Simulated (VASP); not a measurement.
A run of VASP 6.6.1 is set up as follows.

File INCAR:

```
ALGO     = Normal         # electronic algorithm
EDIFF    = 1E-6           # SCF threshold, eV
ENCUT    = 600            # plane-wave cutoff, eV
GGA      = PE             # functional
GGA_COMPAT= False        
ISIF     = 2              # what is computed and relaxed
ISMEAR   = 0              # smearing method
LASPH    = True           # aspherical terms in the spheres
LCHARG   = False          # write CHGCAR
LREAL    = False          # projectors in reciprocal space
LWAVE    = False          # write WAVECAR
NBANDS   = 21             # bands
NELM     = 120            # most SCF steps
PREC     = Accurate       # precision mode
SIGMA    = 0.02           # smearing width, eV
```

File KPOINTS:

```
k-points
0
Gamma
  8 8 10
```

The input POSCAR:

```
C
1.0
    2.2740249575     -2.6906349877      0.0000000000
    2.2740249575      2.6906349877      0.0000000000
    0.0000000000      0.0000000000      3.0184037907
C
6
Direct
    0.2500000000      0.2500000000      0.0000000000
    0.7500000000      0.7500000000      0.0000000000
    0.6038119483      0.3961880517      0.7058667185
    0.1038119483      0.8961880517      0.2941332815
    0.3961880517      0.6038119483      0.2941332815
    0.8961880517      0.1038119483      0.7058667185
```

Potentials or basis: VASP PAW PBE potentials, release 64 (C).

Run with:

```console
$ cat potpaw_PBE.64/C/POTCAR > POTCAR
$ mpirun -np 1 vasp_std > vasp.out
```

(1) Estimate the largest force.

(2) What does it give for the pressure?

(3) Predict the band gap on the k mesh.

## Answers

(1) 0.026 eV/Å.

(2) 0.0 GPa.

(3) 1.15 eV (least direct gap 3.48 eV).

The PBE single point behind this (6 atoms in its input) took 90 s (wall time) on one MPI rank of virtual AMD Turin. The host was shared with other jobs.
